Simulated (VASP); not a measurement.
# CmIr2 (Fd-3m) in VASP: a series of runs

Runs on CmIr2. Level: PBE. Tasks: single point.

Everything below comes from runs of VASP 6.6.1. Logs are shortened: lines on timing, memory, paths and dates and some standing lists are left out, and cuts for length are marked.

## Step 1: The cell of the first run

Symmetry: Fd-3m, No. 227, cubic system. Conventional cell: a = 7.561 Å, b = 7.561 Å, c = 7.561 Å, α = 90.00°, β = 90.00°, γ = 90.00°. Ir (site symmetry -3m) has 6 Ir at 2.67 Å and 6 Cm at 3.13 Å within 3.5 Å. Within 4.1 Å of Cm (site symmetry -43m) lie 12 Ir at 3.13 Å and 4 Cm at 3.27 Å.

## Step 2: Single point, PBE, collinear spin

INCAR reads:

```
ALGO = Normal ; EDIFF = 1E-6
ENCUT = 520 ; GGA = PE
ISIF = 2 ; ISMEAR = -1
ISPIN = 2 ; LASPH = True
LCHARG = False ; LMAXMIX = 6
LORBIT = 11 ; LREAL = False
LWAVE = False ; MAGMOM = 1 1 1 1 7 7
NBANDS = 49 ; NELM = 150
PREC = Accurate ; SIGMA = 0.1
```

KPOINTS reads:

```
k-points
0
Gamma
  5 5 5
```

POSCAR reads:

```
CmIr2
1.0
    0.0000000000      3.7805000000      3.7805000000
    3.7805000000      0.0000000000      3.7805000000
    3.7805000000      3.7805000000      0.0000000000
Ir Cm
4 2
Direct
    0.1250000000      0.1250000000      0.1250000000
    0.6250000000      0.1250000000      0.1250000000
    0.1250000000      0.1250000000      0.6250000000
    0.1250000000      0.6250000000      0.1250000000
    0.5000000000      0.5000000000      0.5000000000
    0.7500000000      0.7500000000      0.7500000000
```

Potentials or basis: VASP PAW PBE potentials, release 64 (Ir, Cm).

Launch:

```bash
> cat potpaw_PBE.64/Ir/POTCAR potpaw_PBE.64/Cm/POTCAR > POTCAR
> mpirun -np 1 vasp_std > vasp.out
```

OUTCAR:

```text
EDIFF = 1E-6
   ENCUT = 520
   GGA = PE
   ISIF = 2
   ISMEAR = -1
   ISPIN = 2
   LASPH = True
   LORBIT = 11
   LREAL = False
   NELM = 150
   PREC = Accurate

 ion  position               nearest neighbor table
   1  0.125  0.125  0.125-   2 2.67   3 2.67   4 2.67   3 2.67   4 2.67   2 2.67   6 3.13   5 3.13
                             6 3.13   5 3.13   6 3.13   5 3.13
   2  0.625  0.125  0.125-   1 2.67   3 2.67   4 2.67   1 2.67   3 2.67   4 2.67   5 3.13   6 3.13
                             5 3.13   5 3.13   6 3.13   6 3.13
   3  0.125  0.125  0.625-   1 2.67   1 2.67   2 2.67   4 2.67   4 2.67   2 2.67   6 3.13   5 3.13
                             6 3.13   5 3.13   6 3.13   5 3.13
   4  0.125  0.625  0.125-   1 2.67   3 2.67   1 2.67   2 2.67   3 2.67   2 2.67   5 3.13   6 3.13
                             5 3.13   6 3.13   6 3.13   5 3.13
   5  0.500  0.500  0.500-   1 3.13   3 3.13   4 3.13   1 3.13   2 3.13   3 3.13   1 3.13   2 3.13
                             4 3.13   2 3.13   3 3.13   4 3.13   6 3.27   6 3.27   6 3.27   6 3.27
   6  0.750  0.750  0.750-   2 3.13   3 3.13   4 3.13   1 3.13   2 3.13   4 3.13   1 3.13   2 3.13
                             3 3.13   1 3.13   3 3.13   4 3.13   5 3.27   5 3.27   5 3.27   5 3.27

  LATTYP: Found a face centered cubic cell.
 ALAT       =     7.5610000000

  Lattice vectors:

 A1 = (   0.0000000000,   3.7805000000,   3.7805000000)
 A2 = (   3.7805000000,   0.0000000000,   3.7805000000)
 A3 = (   3.7805000000,   3.7805000000,   0.0000000000)

Analysis of symmetry for initial positions (statically):
=====================================================================
 Subroutine PRICEL returns:
 Original cell was already a primitive cell.

 Routine SETGRP: Setting up the symmetry group for a
 face centered cubic supercell.

 Subroutine GETGRP returns: Found 48 space group operations
 (whereof 24 operations were pure point group operations)
 out of a pool of 48 trial point group operations.

The static configuration has the point symmetry T_d .
 The point group associated with its full space group is O_h .

Analysis of symmetry for dynamics (positions and initial velocities):
=====================================================================
 Subroutine PRICEL returns:
 Original cell was already a primitive cell.

 Routine SETGRP: Setting up the symmetry group for a
 face centered cubic supercell.

 Subroutine GETGRP returns: Found 48 space group operations
 (whereof 24 operations were pure point group operations)
 out of a pool of 48 trial point group operations.

The dynamic configuration has the point symmetry T_d .
 The point group associated with its full space group is O_h .

Analysis of structural, dynamic, and magnetic symmetry:
=====================================================================
 Subroutine PRICEL returns:
 Original cell was already a primitive cell.

 Routine SETGRP: Setting up the symmetry group for a
 face centered cubic supercell.

 Subroutine GETGRP returns: Found 48 space group operations
 (whereof 24 operations were pure point group operations)
 out of a pool of 48 trial point group operations.

The overall configuration has the point symmetry T_d .
 The point group associated with its full space group is O_h .

 Subroutine INISYM returns: Found 48 space group operations
 (whereof 24 operations are pure point group operations),
 and found     1 'primitive' translations

----------------------------------------------------------------------------------------

                                     Primitive cell

  volume of cell :     108.0632

  direct lattice vectors                    reciprocal lattice vectors
     0.000000000  3.780500000  3.780500000    -0.132257638  0.132257638  0.132257638
     3.780500000  0.000000000  3.780500000     0.132257638 -0.132257638  0.132257638
     3.780500000  3.780500000  0.000000000     0.132257638  0.132257638 -0.132257638

  length of vectors
     5.346434373  5.346434373  5.346434373     0.229076948  0.229076948  0.229076948

  position of ions in fractional coordinates (direct lattice)
     0.125000000  0.125000000  0.125000000
[... 54 lines left out ...]
   number of dos      NEDOS =    301   number of ions     NIONS =      6
   total plane-waves  NPLWV =  64000
   dimension x,y,z NGX =    40 NGY =   40 NGZ =   40
   dimension x,y,z NGXF=    80 NGYF=   80 NGZF=   80
   ions per type =               4   2
   NGX,Y,Z   is equivalent  to a cutoff of  12.44, 12.44, 12.44 a.u.
   NGXF,Y,Z  is equivalent  to a cutoff of  24.88, 24.88, 24.88 a.u.
 SYSTEM =  unknown system
   PREC   = accura    normal or accurate (medium, high low for compatibility)
   ISTART =      0    job   : 0-new  1-cont  2-samecut
   ICHARG =      2    charge: 1-file 2-atom 10-const
   ISPIN  =      2    spin polarized calculation?
   LNONCOLLINEAR =      F non collinear calculations
   LSORBIT =      F    spin-orbit coupling
   LASPH  =      T    aspherical Exc in radial PAW
   ENCUT  =  520.0 eV  38.22 Ry    6.18 a.u.   9.94  9.94  9.94*2*pi/ulx,y,z
   NELM   =    150;   NELMIN=  2; NELMDL= -5     # of ELM steps
   EDIFF  = 0.1E-05   stopping-criterion for ELM
   LREAL  =      F    real-space projection
   EDIFFG = 0.1E-04   stopping-criterion for IOM
   NSW    =      0    number of steps for IOM
   IBRION =     -1    ionic relax: 0-MD 1-quasi-New 2-CG
   NFREE  =      0    steps in history (QN), initial steepest desc. (CG)
   ISIF   =      2    stress and relaxation
   ISYM   =      2    0-nonsym 1-usesym 2-fastsym
   POTIM  = 0.5000    time-step for ionic-motion
   TEBEG  =    0.0;   TEEND  =   0.0 temperature during run
   PSTRESS=    0.0 pullay stress
   NELECT =      72.0000    total number of electrons
   NUPDOWN=      -1.0000    fix difference up-down
   EMIN   =  10.00;   EMAX   =-10.00  energy-range for DOS
   EFERMI =   0.00;   METHOD = LEGACY
   ISMEAR =    -1;   SIGMA  =   0.10  broadening in eV -4-tet -1-fermi 0-gaus
   EFERMI_NEDOS =   21; number of points for ismear=-14 and -15
   IALGO  =     38    algorithm
   IMIX   =      4    mixing-type and parameters
     AMIX     =   0.40;   BMIX     =  1.00
     AMIX_MAG =   1.60;   BMIX_MAG =  1.00
  volume/ion in A,a.u.               =      18.01       121.54
  Fermi-wavevector in a.u.,A,eV,Ry     =   1.429859  2.702041 27.817051  2.044496
  Thomas-Fermi vector in A             =   2.549767
   LORBIT       =     11    0 simple, 1 ext, 2 COOP (PROOUT), +10 PAW based schemes
   GGA     = PE    functional components
   LHFCALC =     F    Hartree Fock is set to
   AEXX    =    0.0000 exact exchange contribution
   IVDW    =     0    specifies the selected vdW correction
   LEPSILON=     F    determine dielectric tensor
   LRPA    =     F    only Hartree local field effects (RPA)
 spin polarized calculation
  energy-cutoff  :      520.00
  volume of cell :      108.06
 maximum number of plane-waves:      2934
   NGX = 19   NGY = 19   NGZ = 19

 number of electron      72.0000004 magnetization      -0.0121236

 number of electron      72.0000004 magnetization       0.0699707

 Free energy of the ion-electron system (eV)
  ---------------------------------------------------
  ext. energy  EPLUGINS =         0.00000000
  ---------------------------------------------------
  free energy    TOTEN  =       -67.00957861 eV

  energy without entropy =      -65.97821332  energy(sigma->0) =      -66.49389596

 E-fermi :  10.2643     XC(G=0): -13.0370

 val. band max:       10.2520033318   @ k =   0.4000   0.4000   0.0000
 cond. band min:      10.2710437741   @ k =  -0.2000   0.2000   0.0000
 fundamental gap:      0.0190404423
 Fermi energy:        10.2642726256

 spin component 1

 k-point     1 :       0.0000    0.0000    0.0000
  band No.  band energies     occupation
      1     -39.1611      1.00000
      2     -39.0437      1.00000
      3      -9.8334      1.00000
      4      -9.8334      1.00000
      5      -9.8334      1.00000
      6      -9.1245      1.00000
[... 499 lines left out ...]
     47      13.2944      0.00000
     48      13.4109      0.00000
 Fermi energy:        10.2642726256

 spin component 2

 k-point     1 :       0.0000    0.0000    0.0000
  band No.  band energies     occupation
      1     -39.1440      1.00000
      2     -39.0267      1.00000
      3      -9.8185      1.00000
      4      -9.8185      1.00000
      5      -9.8185      1.00000
      6      -9.1138      1.00000
[... 499 lines left out ...]
     47      13.3196      0.00000
     48      13.4236      0.00000
 [bands above 48 left out]

------------------------ aborting loop because EDIFF is reached ----------------------------------------

  FORCE on cell =-STRESS in cart. coord.  units (eV):
  Direction    XX          YY          ZZ          XY          YZ          ZX
  --------------------------------------------------------------------------------------
  -------------------------------------------------------------------------------------
  Total       -4.2936436     -4.2936436     -4.2936436      0.0000000      0.0000000      0.0000000
  in kB      -63.6588587    -63.6588587    -63.6588587      0.0000000      0.0000000      0.0000000
  external PRESSURE =     -63.6588587 kB  Pullay stress =       0.0000000 kB

 VOLUME and BASIS-vectors are now :
 -----------------------------------------------------------------------------
  energy-cutoff  :      520.00
  volume of cell :      108.06
      direct lattice vectors                 reciprocal lattice vectors
     0.000000000  3.780500000  3.780500000    -0.132257638  0.132257638  0.132257638
     3.780500000  0.000000000  3.780500000     0.132257638 -0.132257638  0.132257638
     3.780500000  3.780500000  0.000000000     0.132257638  0.132257638 -0.132257638

 POSITION                                       TOTAL-FORCE (eV/Angst)
 -----------------------------------------------------------------------------------
      0.94512      0.94512      0.94512         0.000000     -0.000000      0.000000
      0.94512      2.83537      2.83537         0.000000     -0.000000      0.000000
      2.83537      2.83537      0.94512        -0.000000     -0.000000      0.000000
      2.83537      0.94512      2.83537        -0.000000      0.000000      0.000000
      3.78050      3.78050      3.78050         0.000000      0.000000      0.000000
      5.67075      5.67075      5.67075        -0.000000     -0.000000     -0.000000
 -----------------------------------------------------------------------------------
    total drift:                               -0.000000     -0.000000      0.000000

  FREE ENERGIE OF THE ION-ELECTRON SYSTEM (eV)
  ---------------------------------------------------
  free  energy   TOTEN  =       -67.0095786079 eV

  energy  without entropy=      -65.9782133153  energy(sigma->0) =      -66.49389596

 total charge

# of ion       s       p       d       f       tot
--------------------------------------------------
    1        0.733   0.626   6.974   0.000   8.333
    2        0.733   0.626   6.974   0.000   8.333
    3        0.733   0.626   6.974   0.000   8.333
    4        0.733   0.626   6.974   0.000   8.333
    5        2.191   6.239   0.778   7.196  16.404
    6        2.191   6.239   0.778   7.196  16.404
--------------------------------------------------
tot          7.313  14.982  29.453  14.392  66.140

 magnetization (x)

# of ion       s       p       d       f       tot
--------------------------------------------------
    1       -0.000   0.001  -0.002   0.000  -0.002
    2       -0.000   0.001  -0.002   0.000  -0.002
    3       -0.000   0.001  -0.002   0.000  -0.002
    4       -0.000   0.001  -0.002   0.000  -0.002
    5       -0.000  -0.000   0.002   0.035   0.037
    6       -0.000  -0.000   0.002   0.035   0.037
--------------------------------------------------
tot         -0.001   0.003  -0.006   0.071   0.067
```

Wall time 4.5 min (1 thread of Intel Xeon 6975P-C (Granite Rapids), shared host); peak memory 0.34 GiB.

Results:

```
Free energy                                           : -67.0096 eV
Pressure                                              : -6.4 GPa
Net moment                                            : 0.07 μB per cell
Site moments                                          : Ir -0.00; Cm +0.04 μB
Valence electrons inside the program's atomic spheres : Ir 8.33; Cm 16.40
```

Levels at points of the mesh, in eV from the Fermi level:
Spin up:
| k point | band 32 | band 33 | band 34 | band 35 | band 36 | band 37 | band 38 | band 39 | band 40 | band 41 |
| --- | --- | --- | --- | --- | --- | --- | --- | --- | --- | --- |
| (0.00, 0.00, 0.00) | -0.42 | -0.42 | -0.06 | -0.06 | -0.06 | 0.20 | 0.20 | 0.20 | 0.43 | 0.43 |
Spin down:
| k point | band 32 | band 33 | band 34 | band 35 | band 36 | band 37 | band 38 | band 39 | band 40 | band 41 |
| --- | --- | --- | --- | --- | --- | --- | --- | --- | --- | --- |
| (0.00, 0.00, 0.00) | -0.33 | -0.18 | -0.13 | -0.13 | -0.13 | 0.11 | 0.11 | 0.11 | 0.45 | 0.45 |

Caveat: the magnetic or orbital state may not be the lowest; the cell stands under tension; spin-orbit coupling is left out, which moves the levels of the heavy elements.

## Step 3: Single point, PBE, collinear spin

INCAR reads:

```
SYSTEM = CmIr2
  ALGO = Normal
  EDIFF = 1E-6
  ENCUT = 520
  GGA = PE
  ISIF = 2
  ISMEAR = -1
  ISPIN = 2
  LASPH = .True.
  LCHARG = .False.
  LMAXMIX = 6
  LORBIT = 11
  LREAL = .False.
  LWAVE = .False.
  MAGMOM = 0.659 0.659 0.659 0.659 4.612 4.612
  NBANDS = 49
  NELM = 150
  NUPDOWN = 11.86
  PREC = Accurate
  SIGMA = 0.1
```

KPOINTS reads:

```
k-points
0
Gamma
  5 5 5
  0 0 0
```

POSCAR is that of step 2.

Potentials or basis: VASP PAW PBE potentials, release 64 (Ir, Cm).

Launch:

```bash
> cat potpaw_PBE.64/Ir/POTCAR potpaw_PBE.64/Cm/POTCAR > POTCAR
> mpirun -np 1 vasp_std > vasp.out
```

It took 3.1 min on 1 thread of Intel Xeon 6975P-C (Granite Rapids), shared host; peak memory 0.34 GiB.

The run converged. Its results:

```
Free energy                                           : -74.7377 eV
Pressure                                              : 5.0 GPa
Net moment                                            : 11.86 μB per cell
Site moments                                          : Ir -0.43; Cm +6.58 μB
Valence electrons inside the program's atomic spheres : Ir 8.38; Cm 16.36
```

Caveat: the magnetic or orbital state may not be the lowest; the cell stands under pressure; spin-orbit coupling is left out, which moves the levels of the heavy elements; the total moment is fixed, so each spin has its own Fermi level and the state may be an excited one.
